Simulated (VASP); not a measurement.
# Ni (Fm-3m) in VASP: single point with r2SCAN

Aim: the single point of Ni with r2SCAN.

Everything below comes from runs of VASP 6.6.1. Logs are shortened: lines on timing, memory, paths and dates and some standing lists are left out, and cuts for length are marked.

**1. The cell of the first run**

The structure is cubic, space group Fm-3m (No. 225). The conventional cell has a = 3.581 Å, b = 3.581 Å, c = 3.581 Å, α = 90.00°, β = 90.00°, γ = 90.00°. Within 3.3 Å of Ni (site symmetry m-3m) lie 12 Ni at 2.53 Å.

**2. Single point, r2SCAN**

File POSCAR:

```
Ni
1.0
    0.0000000000      1.7905000000      1.7905000000
    1.7905000000      0.0000000000      1.7905000000
    3.5810000000      3.5810000000      0.0000000000
Ni
2
Direct
    0.0000000000      0.0000000000      0.0000000000
    0.0000000000      0.0000000000      0.5000000000
```

File INCAR.step1:

```
  PREC = Accurate
  ENCUT = 520
  ISMEAR = -1
  SIGMA = 0.05
  LREAL = F
  LASPH = T
  NELM = 60
  ISYM = 0
  NBANDS = 17
  GGA = PE
  ALGO = Normal
  EDIFF = 1E-4
  LWAVE = T
  LCHARG = F
```

File INCAR.step2:

```
  PREC = Accurate
  ENCUT = 520
  EDIFF = 1E-7
  ISMEAR = -1
  SIGMA = 0.05
  LREAL = F
  LASPH = T
  NELM = 60
  ALGO = Normal
  ISIF = 2
  LWAVE = F
  LCHARG = F
  METAGGA = R2SCAN
  LMIXTAU = T
  ISYM = 0
  NBANDS = 17
  ISTART = 1
```

File KPOINTS:

```
Automatic mesh
0
Gamma
  13 13 7
```

Potentials or basis: VASP PAW PBE potentials, release 64 (Ni).

Started as:

```
> cat potpaw_PBE.64/Ni/POTCAR > POTCAR
> cp INCAR.step1 INCAR
> mpirun -np 1 vasp_std > vasp.out
> cp INCAR.step2 INCAR
> mpirun -np 1 vasp_std > vasp.out
```

OUTCAR:

```text
PREC = Accurate
   ENCUT = 520
   EDIFF = 1E-7
   ISMEAR = -1
   LREAL = F
   LASPH = T
   NELM = 60
   ISIF = 2
   METAGGA = R2SCAN
   ISYM = 0
   ISTART = 1

 ion  position               nearest neighbor table
   1  0.000  0.000  0.000-   2 2.53   2 2.53   2 2.53   2 2.53   2 2.53   2 2.53
   2  0.000  0.000  0.500-   1 2.53   1 2.53   1 2.53   1 2.53   1 2.53   1 2.53

IMPORTANT INFORMATION: All symmetrisations will be switched off!
NOSYMM: (Re-)initialisation of all symmetry stuff for point group C_1.

----------------------------------------------------------------------------------------

                                     Primitive cell

  volume of cell :      22.9606

  direct lattice vectors                    reciprocal lattice vectors
     0.000000000  1.790500000  1.790500000    -0.279251606  0.279251606  0.279251606
     1.790500000  0.000000000  1.790500000     0.279251606 -0.279251606  0.279251606
     3.581000000  3.581000000  0.000000000     0.139625803  0.139625803 -0.139625803

  length of vectors
     2.532149383  2.532149383  5.064298767     0.483677969  0.483677969  0.241838985

  position of ions in fractional coordinates (direct lattice)
     0.000000000  0.000000000  0.000000000
     0.000000000  0.000000000  0.500000000

  ion indices of the primitive-cell ions
   primitive index   ion index
                 1           1
                 2           2

----------------------------------------------------------------------------------------

 KPOINTS: Automatic mesh

Automatic generation of k-mesh.
 Grid dimensions read from file:
 generate k-points for:   13   13    7

 Generating k-lattice:

  Cartesian coordinates                     Fractional coordinates (reciprocal lattice)
    -0.021480893  0.021480893  0.021480893     0.076923077  0.000000000  0.000000000
     0.021480893 -0.021480893  0.021480893     0.000000000  0.076923077  0.000000000
     0.019946543  0.019946543 -0.019946543     0.000000000  0.000000000  0.142857143

  Length of vectors
     0.037205998  0.037205998  0.034548426

  Shift w.r.t. Gamma in fractional coordinates (k-lattice)
     0.000000000  0.000000000  0.000000000

 -----------------------------------------------------------------------------
|                                                                             |
|           W    W    AA    RRRRR   N    N  II  N    N   GGGG   !!!           |
|           W    W   A  A   R    R  NN   N  II  NN   N  G    G  !!!           |
|           W    W  A    A  R    R  N N  N  II  N N  N  G       !!!           |
|           W WW W  AAAAAA  RRRRR   N  N N  II  N  N N  G  GGG   !            |
|           WW  WW  A    A  R   R   N   NN  II  N   NN  G    G                |
|           W    W  A    A  R    R  N    N  II  N    N   GGGG   !!!           |
|                                                                             |
|     Your reciprocal lattice and k-lattice belong to different lattice       |
|     classes:                                                                |
|                                                                             |
|        The reciprocal lattice is rhombohedral (trigonal),                   |
|        whereas your k-lattice is base-centered monoclinic.                  |
|                                                                             |
|     Results are often still useful ...                                      |
|                                                                             |
 -----------------------------------------------------------------------------

 WARNING: IBZKPT: internal override: KBLOWUP is changed to .FALSE.
      ... skipping the blow-up phase ...

 Subroutine IBZKPT returns following result:
 ===========================================

 Found    592 irreducible k-points:

 Following reciprocal coordinates:
            Coordinates               Weight
  0.000000  0.000000  0.000000      1.000000
  0.076923  0.000000  0.000000      2.000000
  0.153846  0.000000  0.000000      2.000000
  0.230769  0.000000  0.000000      2.000000
  0.307692  0.000000  0.000000      2.000000
  0.384615  0.000000  0.000000      2.000000
[... 16 lines left out ...]
  0.153846  0.153846  0.000000      2.000000
  0.230769  0.153846  0.000000      2.000000
 [... further k-points ...]
   k-points           NKPTS =    592   k-points in BZ     NKDIM =    592   number of bands    NBANDS=     17
   number of dos      NEDOS =    301   number of ions     NIONS =      2
   total plane-waves  NPLWV =  16000
   dimension x,y,z NGX =    20 NGY =   20 NGZ =   40
   dimension x,y,z NGXF=    40 NGYF=   40 NGZF=   80
   ions per type =               2
   NGX,Y,Z   is equivalent  to a cutoff of  13.13, 13.13, 13.13 a.u.
   NGXF,Y,Z  is equivalent  to a cutoff of  26.26, 26.26, 26.26 a.u.
 SYSTEM =  unknown system
   PREC   = accura    normal or accurate (medium, high low for compatibility)
   ISTART =      1    job   : 0-new  1-cont  2-samecut
   ICHARG =      0    charge: 1-file 2-atom 10-const
   ISPIN  =      1    spin polarized calculation?
   LNONCOLLINEAR =      F non collinear calculations
   LSORBIT =      F    spin-orbit coupling
   LASPH  =      T    aspherical Exc in radial PAW
   ENCUT  =  520.0 eV  38.22 Ry    6.18 a.u.   4.71  4.71  9.42*2*pi/ulx,y,z
   NELM   =     60;   NELMIN=  2; NELMDL=  0     # of ELM steps
   EDIFF  = 0.1E-06   stopping-criterion for ELM
   LREAL  =      F    real-space projection
   EDIFFG = 0.1E-05   stopping-criterion for IOM
   NSW    =      0    number of steps for IOM
   IBRION =     -1    ionic relax: 0-MD 1-quasi-New 2-CG
   NFREE  =      0    steps in history (QN), initial steepest desc. (CG)
   ISIF   =      2    stress and relaxation
   ISYM   =      0    0-nonsym 1-usesym 2-fastsym
   POTIM  = 0.5000    time-step for ionic-motion
   TEBEG  =    0.0;   TEEND  =   0.0 temperature during run
   PSTRESS=    0.0 pullay stress
   NELECT =      20.0000    total number of electrons
   NUPDOWN=      -1.0000    fix difference up-down
   EMIN   =  10.00;   EMAX   =-10.00  energy-range for DOS
   EFERMI =   0.00;   METHOD = LEGACY
   ISMEAR =    -1;   SIGMA  =   0.05  broadening in eV -4-tet -1-fermi 0-gaus
   EFERMI_NEDOS =   21; number of points for ismear=-14 and -15
   IALGO  =     38    algorithm
   IMIX   =      4    mixing-type and parameters
     AMIX     =   0.40;   BMIX     =  1.00
     AMIX_MAG =   1.60;   BMIX_MAG =  1.00
  volume/ion in A,a.u.               =      11.48        77.47
  Fermi-wavevector in a.u.,A,eV,Ry     =   1.563473  2.954536 33.258750  2.444449
  Thomas-Fermi vector in A             =   2.666239
   LORBIT       =      0    0 simple, 1 ext, 2 COOP (PROOUT), +10 PAW based schemes
   METAGGA = R2SCAN    functional components
   LHFCALC =     F    Hartree Fock is set to
   AEXX    =    0.0000 exact exchange contribution
   IVDW    =     0    specifies the selected vdW correction
   LEPSILON=     F    determine dielectric tensor
   LRPA    =     F    only Hartree local field effects (RPA)
 non-spin polarized calculation
  energy-cutoff  :      520.00
  volume of cell :       22.96
 maximum number of plane-waves:       633
   NGX =  9   NGY =  9   NGZ = 19

 number of electron      19.9999990 magnetization

 Free energy of the ion-electron system (eV)
  ---------------------------------------------------
  ext. energy  EPLUGINS =         0.00000000
  ---------------------------------------------------
  free energy    TOTEN  =       -23.54813053 eV

  energy without entropy =      -23.48932680  energy(sigma->0) =      -23.51872867

 E-fermi :   8.2277     XC(G=0): -13.9870

 val. band max:        8.2275958536   @ k =   0.0000   0.4615   0.4286
 cond. band min:       8.2293946671   @ k =   0.1538  -0.3846   0.4286
 fundamental gap:      0.0017988135
 Fermi energy:         8.2277179458

 k-point     1 :       0.0000    0.0000    0.0000
  band No.  band energies     occupation
      1      -0.5373      2.00000
      2       4.0045      2.00000
      3       6.4131      2.00000
      4       6.4143      2.00000
      5       6.5016      2.00000
      6       6.5036      2.00000
[... 9 lines left out ...]
     16      33.3898      0.00000
     17      33.3910      0.00000

 k-point     2 :       0.0769    0.0000    0.0000
  band No.  band energies     occupation
      1      -0.3064      2.00000
      2       4.1220      2.00000
      3       6.3058      2.00000
      4       6.4429      2.00000
      5       6.5016      2.00000
      6       6.5518      2.00000
[... 9 lines left out ...]
     16      31.7233      0.00000
     17      32.1526      0.00000

 k-point     3 :       0.1538    0.0000    0.0000
  band No.  band energies     occupation
      1       0.3685      2.00000
      2       4.4287      2.00000
      3       5.9558      2.00000
      4       6.2943      2.00000
      5       6.5705      2.00000
      6       6.6542      2.00000
[... 9 lines left out ...]
     16      29.4106      0.00000
     17      31.2120      0.00000

 k-point     4 :       0.2308    0.0000    0.0000
  band No.  band energies     occupation
      1       1.4180      2.00000
      2       4.6983      2.00000
      3       5.4687      2.00000
      4       6.1532      2.00000
      5       6.4008      2.00000
      6       6.6851      2.00000
[... 9 lines left out ...]
     16      27.3065      0.00000
     17      30.5155      0.00000
[... 343 lines left out ...]
      1       0.2963      2.00000
      2       4.2491      2.00000
      3       6.1220      2.00000
      4       6.2575      2.00000
      5       6.5419      2.00000
      6       6.6855      2.00000
[... 9 lines left out ...]
     16      29.5256      0.00000
     17      32.5612      0.00000

 k-point    23 :       0.1538    0.1538    0.0000
  band No.  band energies     occupation
      1       0.6630      2.00000
      2       4.2576      2.00000
      3       6.1003      2.00000
      4       6.1280      2.00000
      5       6.3223      2.00000
      6       6.7434      2.00000
[... 9 lines left out ...]
     16      31.2506      0.00000
     17      31.2513      0.00000

 k-point    24 :       0.2308    0.1538    0.0000
  band No.  band energies     occupation
      1       1.4331      2.00000
      2       4.4195      2.00000
      3       5.8387      2.00000
      4       5.9123      2.00000
      5       6.0923      2.00000
      6       6.8030      2.00000
[... 9 lines left out ...]
     16      28.9210      0.00000
     17      30.0194      0.00000

 [... further k-points ...]
[... 5 lines left out ...]
  --------------------------------------------------------------------------------------
  -------------------------------------------------------------------------------------
  Total       -2.4714380     -2.4714380     -2.4916296      0.0055480     -0.0155950     -0.0155950
  in kB     -172.4556120   -172.4556135   -173.8645739      0.3871365     -1.0882106     -1.0882086
  external PRESSURE =    -172.9252665 kB  Pullay stress =       0.0000000 kB

 VOLUME and BASIS-vectors are now :
 -----------------------------------------------------------------------------
  energy-cutoff  :      520.00
  volume of cell :       22.96
      direct lattice vectors                 reciprocal lattice vectors
     0.000000000  1.790500000  1.790500000    -0.279251606  0.279251606  0.279251606
     1.790500000  0.000000000  1.790500000     0.279251606 -0.279251606  0.279251606
     3.581000000  3.581000000  0.000000000     0.139625803  0.139625803 -0.139625803

 POSITION                                       TOTAL-FORCE (eV/Angst)
 -----------------------------------------------------------------------------------
      0.00000      0.00000      0.00000        -0.000000      0.000000     -0.000000
      1.79050      1.79050      0.00000         0.000000     -0.000000      0.000000
 -----------------------------------------------------------------------------------
    total drift:                                0.000000     -0.000000      0.000000

  FREE ENERGIE OF THE ION-ELECTRON SYSTEM (eV)
  ---------------------------------------------------
  free  energy   TOTEN  =       -23.5481305347 eV

  energy  without entropy=      -23.4893267986  energy(sigma->0) =      -23.51872867
```

Run time: 19 min. Hardware: 1 thread of Intel Xeon Platinum 8259CL at 2.50GHz (Skylake/Cascade Lake), shared host; peak memory 0.31 GiB.

Results:

```yaml
Free_energy: -23.5481 eV
Pressure: -17.3 GPa
Band_gap_on_the_k_mesh: zero (bands 10 and 11 overlap by 0.78 eV)
```

Levels at points of the mesh, in eV from the Fermi level:
| k point | band 6 | band 7 | band 8 | band 9 | band 10 | band 11 | band 12 | band 13 | band 14 | band 15 |
| --- | --- | --- | --- | --- | --- | --- | --- | --- | --- | --- |
| (0.00, 0.00, 0.00) | -1.72 | -1.72 | -0.77 | -0.77 | -0.03 | -0.03 | -0.03 | 5.99 | 22.81 | 24.28 |

Caveat: the cell stands under tension; the PAW data sets were made with another functional, which shifts forces and pressure a little; the run has no spin polarisation. Spin polarisation is off, so any magnetic state and its effect on volume and gap are missing.
